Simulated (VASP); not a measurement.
# CsSi2N3 (P6/mmm) in VASP: a series of runs

CsSi2N3 is run at these levels: PBE; tasks: single point.

All numbers are computed with VASP 6.6.1; they aren't measurements. Logs are shortened: lines on timing, memory, paths and dates and some standing lists are left out, and cuts for length are marked.

### Step 1. The cell of the first run

The structure is hexagonal, space group P6/mmm (No. 191). The conventional cell has a = 5.439 Å, b = 5.439 Å, c = 2.742 Å, α = 90.00°, β = 90.00°, γ = 120.00°. Within 3.6 Å of Cs (site symmetry 6/mmm) lie 2 Cs at 2.74 Å and 12 N at 3.05 Å and 6 Si at 3.14 Å. Within 2.8 Å of Si (site symmetry -6m2) lie 6 N at 2.08 Å and 2 Si at 2.74 Å. N (site symmetry mmm) has 4 Si at 2.08 Å and 6 N at 2.72 to 2.74 Å within 2.8 Å.

The cell was generated, and may not be a known phase.

### Step 2. Single point, PBE

INCAR reads:

```
PREC = Accurate
ENCUT = 520
EDIFF = 1E-6
ISMEAR = 0
SIGMA = 0.1
LREAL = F
LASPH = T
NELM = 80
ALGO = Normal
ISIF = 2
LWAVE = F
LCHARG = F
GGA = PE
NBANDS = 25
```

KPOINTS reads:

```
Automatic mesh
0
Gamma
  6 6 6
```

POSCAR reads:

```
CsSi2N3
1.0
    5.4394041619      0.0000000000      0.0000000000
   -2.7197020809      4.7106621856      0.0000000000
    0.0000000000      0.0000000000      2.7423747503
Cs Si N
1 2 3
Direct
    0.0000000000      0.0000000000      0.0000000000
    0.6666666667      0.3333333333      0.0000000000
    0.3333333333      0.6666666667      0.0000000000
    0.5000000000      0.0000000000      0.5000000000
    0.5000000000      0.5000000000      0.5000000000
    0.0000000000      0.5000000000      0.5000000000
```

Potentials or basis: VASP PAW PBE potentials, release 64 (Cs_sv, Si, N).

Run with:

```
$ cat potpaw_PBE.64/Cs_sv/POTCAR potpaw_PBE.64/Si/POTCAR potpaw_PBE.64/N/POTCAR > POTCAR
$ mpirun -np 1 vasp_std > vasp.out
```

OUTCAR:

```text
PREC = Accurate
   ENCUT = 520
   EDIFF = 1E-6
   ISMEAR = 0
   LREAL = F
   LASPH = T
   NELM = 80
   ISIF = 2
   GGA = PE

 ion  position               nearest neighbor table
   1  0.000  0.000  0.000-   2 3.14   3 3.14   3 3.14   2 3.14   2 3.14   3 3.14
   2  0.667  0.333  0.000-   4 2.08   4 2.08   6 2.08   6 2.08   5 2.08   5 2.08   3 3.14   1 3.14
                             3 3.14   1 3.14   1 3.14   3 3.14
   3  0.333  0.667  0.000-   4 2.08   4 2.08   6 2.08   6 2.08   5 2.08   5 2.08   2 3.14   1 3.14
                             2 3.14   1 3.14   1 3.14   2 3.14
   4  0.500  0.000  0.500-   2 2.08   3 2.08   2 2.08   3 2.08
   5  0.500  0.500  0.500-   2 2.08   3 2.08   2 2.08   3 2.08
   6  0.000  0.500  0.500-   2 2.08   3 2.08   2 2.08   3 2.08

  LATTYP: Found a hexagonal cell.
 ALAT       =     5.4394041619
 C/A-ratio  =     0.5041682266

  Lattice vectors:

 A1 = (   5.4394041619,   0.0000000000,   0.0000000000)
 A2 = (  -2.7197020809,   4.7106621856,   0.0000000000)
 A3 = (   0.0000000000,   0.0000000000,   2.7423747503)

Analysis of symmetry for initial positions (statically):
=====================================================================
 Subroutine PRICEL returns:
 Original cell was already a primitive cell.

 Routine SETGRP: Setting up the symmetry group for a
 hexagonal supercell.

 Subroutine GETGRP returns: Found 24 space group operations
 (whereof 24 operations were pure point group operations)
 out of a pool of 24 trial point group operations.

The static configuration has the point symmetry D_6h.

Analysis of symmetry for dynamics (positions and initial velocities):
=====================================================================
 Subroutine PRICEL returns:
 Original cell was already a primitive cell.

 Routine SETGRP: Setting up the symmetry group for a
 hexagonal supercell.

 Subroutine GETGRP returns: Found 24 space group operations
 (whereof 24 operations were pure point group operations)
 out of a pool of 24 trial point group operations.

The dynamic configuration has the point symmetry D_6h.

 Subroutine INISYM returns: Found 24 space group operations
 (whereof 24 operations are pure point group operations),
 and found     1 'primitive' translations

----------------------------------------------------------------------------------------

[... 101 lines left out ...]
   LREAL  =      F    real-space projection
   EDIFFG = 0.1E-04   stopping-criterion for IOM
   NSW    =      0    number of steps for IOM
   IBRION =     -1    ionic relax: 0-MD 1-quasi-New 2-CG
   NFREE  =      0    steps in history (QN), initial steepest desc. (CG)
   ISIF   =      2    stress and relaxation
   ISYM   =      2    0-nonsym 1-usesym 2-fastsym
   POTIM  = 0.5000    time-step for ionic-motion
   TEBEG  =    0.0;   TEEND  =   0.0 temperature during run
   PSTRESS=    0.0 pullay stress
   NELECT =      32.0000    total number of electrons
   NUPDOWN=      -1.0000    fix difference up-down
   EMIN   =  10.00;   EMAX   =-10.00  energy-range for DOS
   EFERMI =   0.00;   METHOD = LEGACY
   ISMEAR =     0;   SIGMA  =   0.10  broadening in eV -4-tet -1-fermi 0-gaus
   EFERMI_NEDOS =   21; number of points for ismear=-14 and -15
   IALGO  =     38    algorithm
   IMIX   =      4    mixing-type and parameters
     AMIX     =   0.40;   BMIX     =  1.00
     AMIX_MAG =   1.60;   BMIX_MAG =  1.00
  volume/ion in A,a.u.               =      11.71        79.03
  Fermi-wavevector in a.u.,A,eV,Ry     =   1.259519  2.380146 21.584128  1.586389
  Thomas-Fermi vector in A             =   2.393075
   LORBIT       =      0    0 simple, 1 ext, 2 COOP (PROOUT), +10 PAW based schemes
   GGA     = PE    functional components
   LHFCALC =     F    Hartree Fock is set to
   AEXX    =    0.0000 exact exchange contribution
   IVDW    =     0    specifies the selected vdW correction
   LEPSILON=     F    determine dielectric tensor
   LRPA    =     F    only Hartree local field effects (RPA)
 non-spin polarized calculation
 Gauss-broadening in eV      SIGMA  =   0.10
  energy-cutoff  :      520.00
  volume of cell :       70.27
 maximum number of plane-waves:      1911
   NGX = 21   NGY = 21   NGZ = 11

 number of electron      31.9999999 magnetization

 Free energy of the ion-electron system (eV)
  ---------------------------------------------------
  ext. energy  EPLUGINS =         0.00000000
  ---------------------------------------------------
  free energy    TOTEN  =       -32.95685984 eV

  energy without entropy =      -32.94688901  energy(sigma->0) =      -32.95187443

 E-fermi :   7.4031     XC(G=0): -11.7916

 val. band max:        7.3720233130   @ k =   0.3333   0.1667   0.5000
 cond. band min:       7.4044949563   @ k =   0.0000   0.0000   0.0000
 fundamental gap:      0.0324716434
 Fermi energy:         7.4031278004

 k-point     1 :       0.0000    0.0000    0.0000
  band No.  band energies     occupation
      1     -14.6899      2.00000
      2      -9.3381      2.00000
      3      -6.6724      2.00000
      4      -6.6724      2.00000
      5      -3.1867      2.00000
      6      -2.3087      2.00000
[... 661 lines left out ...]
     24      14.7794      0.00000
     25      15.4657      0.00000

 [... further k-points ...]

------------------------ aborting loop because EDIFF is reached ----------------------------------------

  FORCE on cell =-STRESS in cart. coord.  units (eV):
  Direction    XX          YY          ZZ          XY          YZ          ZX
  --------------------------------------------------------------------------------------
  -------------------------------------------------------------------------------------
  Total        0.3145737      0.3145737      0.7033938      0.0000000     -0.0000000      0.0000000
  in kB        7.1725398      7.1725398     16.0379555      0.0000000     -0.0000000      0.0000000
  external PRESSURE =      10.1276783 kB  Pullay stress =       0.0000000 kB

 VOLUME and BASIS-vectors are now :
 -----------------------------------------------------------------------------
  energy-cutoff  :      520.00
  volume of cell :       70.27
      direct lattice vectors                 reciprocal lattice vectors
     5.439404162  0.000000000  0.000000000     0.183843666  0.106142190  0.000000000
    -2.719702081  4.710662186  0.000000000     0.000000000  0.212284380  0.000000000
     0.000000000  0.000000000  2.742374750     0.000000000  0.000000000  0.364647465

 POSITION                                       TOTAL-FORCE (eV/Angst)
 -----------------------------------------------------------------------------------
      0.00000      0.00000      0.00000         0.000000      0.000000      0.000000
      2.71970      1.57022      0.00000        -0.000000      0.000000      0.000000
     -0.00000      3.14044      0.00000         0.000000      0.000000      0.000000
      2.71970      0.00000      1.37119         0.000000      0.000000      0.000000
      1.35985      2.35533      1.37119         0.000000      0.000000      0.000000
     -1.35985      2.35533      1.37119         0.000000      0.000000      0.000000
 -----------------------------------------------------------------------------------
    total drift:                               -0.000000      0.000000     -0.000000

  FREE ENERGIE OF THE ION-ELECTRON SYSTEM (eV)
  ---------------------------------------------------
  free  energy   TOTEN  =       -32.9568598376 eV

  energy  without entropy=      -32.9468890142  energy(sigma->0) =      -32.95187443
```

OSZICAR:

```text
N       E                     dE             d eps       ncg     rms          rms(c)
DAV:   1     0.127901538105E+03    0.12790E+03   -0.15773E+04  1400   0.120E+03
DAV:   2    -0.288998257719E+02   -0.15680E+03   -0.14547E+03  1851   0.228E+02
DAV:   3    -0.375384554526E+02   -0.86386E+01   -0.84832E+01  1789   0.534E+01
DAV:   4    -0.376195211841E+02   -0.81066E-01   -0.80950E-01  1717   0.560E+00
DAV:   5    -0.376205634409E+02   -0.10423E-02   -0.10419E-02  1803   0.570E-01    0.133E+01
DAV:   6    -0.330117197747E+02    0.46088E+01   -0.15540E+01  1699   0.232E+01    0.506E+00
DAV:   7    -0.329954832429E+02    0.16237E-01   -0.14390E+00  1626   0.713E+00    0.283E+00
DAV:   8    -0.329645952870E+02    0.30888E-01   -0.15746E-01  1712   0.227E+00    0.655E-01
DAV:   9    -0.329567268131E+02    0.78685E-02   -0.20420E-02  1748   0.902E-01    0.203E-01
DAV:  10    -0.329569441309E+02   -0.21732E-03   -0.30522E-03  1687   0.344E-01    0.824E-02
DAV:  11    -0.329568644384E+02    0.79693E-04   -0.27376E-04  1821   0.106E-01    0.219E-02
DAV:  12    -0.329568613623E+02    0.30761E-05   -0.61508E-05  1653   0.448E-02    0.115E-02
DAV:  13    -0.329568602025E+02    0.11598E-05   -0.67921E-06  1769   0.150E-02    0.583E-03
DAV:  14    -0.329568598376E+02    0.36488E-06   -0.48522E-07   884   0.428E-03
   1 F= -.32956860E+02 E0= -.32951874E+02  d E =-.997082E-02
```

Wall time 62 s (1 thread of Intel Xeon 8259CL, shared host); peak memory 0.2 GiB.

Results:

```
Free energy            : -32.9569 eV
Pressure               : 1.0 GPa
Band gap on the k mesh : zero (bands 16 and 17 overlap by 0.24 eV)
```

Caveat: the k points lie up to 0.38 Å⁻¹ apart; semilocal functionals underestimate gaps, and a narrow one can read as zero; spin-orbit coupling is left out, which moves the levels of the heavy elements.

### Step 3. Single point, PBE, collinear spin, ferromagnetic start

INCAR reads:

```
PREC     = Accurate       # precision mode
ENCUT    = 520            # plane-wave cutoff, eV
EDIFF    = 1E-7           # SCF threshold, eV
ISMEAR   = 0              # smearing method
SIGMA    = 0.1            # smearing width, eV
LREAL    = F              # projectors in reciprocal space
LASPH    = T              # aspherical terms in the spheres
NELM     = 150            # most SCF steps
ALGO     = Normal         # electronic algorithm
ISIF     = 2              # what is computed and relaxed
LWAVE    = F              # write WAVECAR
LCHARG   = F              # write CHGCAR
ISPIN    = 2              # spin polarisation
MAGMOM   = 0 0 0 1 1 1    # initial moments
LORBIT   = 11             # projections on sites
GGA      = PE             # functional
NBANDS   = 29             # bands
```

KPOINTS reads:

```
Automatic mesh
0
Gamma
  6 6 4
```

POSCAR: that of step 2 with these lines changed.

```diff
@@ -2,5 +2,5 @@
 1.0
-    5.4394041619      0.0000000000      0.0000000000
-   -2.7197020809      4.7106621856      0.0000000000
-    0.0000000000      0.0000000000      2.7423747503
+    5.4452362366      0.0000000000      0.0000000000
+   -2.7226181183      4.7157129105      0.0000000000
+    0.0000000000      0.0000000000      2.7373199476
 Cs Si N
```

Potentials or basis: VASP PAW PBE potentials, release 64 (Cs_sv, Si, N).

Run with:

```
$ cat potpaw_PBE.64/Cs_sv/POTCAR potpaw_PBE.64/Si/POTCAR potpaw_PBE.64/N/POTCAR > POTCAR
$ mpirun -np 1 vasp_std > vasp.out
```

Wall time 2 min (1 thread of Intel Xeon 8259CL, shared host); peak memory 0.24 GiB.

It converged, with:

```yaml
Free_energy: -32.8283 eV
Pressure: 0.7 GPa
Band_gap_on_the_k_mesh: zero (filled and empty bands overlap)
Net_moment: 0.00 μB per cell
Valence_electrons_inside_the_program's_atomic_spheres: Cs 6.86; Si 1.33; N 3.66
```

Stress tensor (GPa, compression positive):
```
0.40 0.00 0.00
0.00 0.40 0.00
0.00 0.00 1.18
```

Levels at points of the mesh, in eV from the Fermi level:
Spin up:
| k point | band 12 | band 13 | band 14 | band 15 | band 16 | band 17 | band 18 | band 19 | band 20 | band 21 |
| --- | --- | --- | --- | --- | --- | --- | --- | --- | --- | --- |
| (0.00, 0.00, 0.00) | -0.35 | -0.35 | -0.17 | -0.17 | -0.04 | 0.38 | 3.25 | 3.25 | 4.81 | 6.54 |
| (0.50, 0.00, 0.00) | -1.57 | -1.07 | -0.89 | -0.84 | -0.37 | 2.46 | 3.42 | 5.78 | 6.25 | 6.67 |
| (0.00, 0.00, 0.50) | -3.67 | -3.67 | -3.53 | -0.25 | -0.25 | 0.78 | 4.08 | 4.08 | 4.97 | 6.87 |
| (0.50, 0.00, 0.50) | -3.98 | -2.11 | -1.79 | -1.33 | -0.90 | 0.33 | 1.61 | 2.72 | 4.26 | 4.62 |
Spin down:
```csv
k point,band 12,band 13,band 14,band 15,band 16,band 17,band 18,band 19,band 20,band 21
"(0.00, 0.00, 0.00)",-0.35,-0.35,-0.17,-0.17,-0.04,0.38,3.25,3.25,4.81,6.54
"(0.50, 0.00, 0.00)",-1.57,-1.07,-0.89,-0.84,-0.37,2.46,3.42,5.78,6.25,6.67
"(0.00, 0.00, 0.50)",-3.67,-3.67,-3.53,-0.25,-0.25,0.78,4.08,4.08,4.97,6.87
"(0.50, 0.00, 0.50)",-3.98,-2.11,-1.79,-1.33,-0.90,0.33,1.61,2.72,4.26,4.62
```

Caveat: the k points lie up to 0.57 Å⁻¹ apart; semilocal functionals underestimate gaps, and a narrow one can read as zero; spin-orbit coupling is left out, which moves the levels of the heavy elements.

The gap in the log of VASP goes by the Fermi energy; the results here count the filled bands.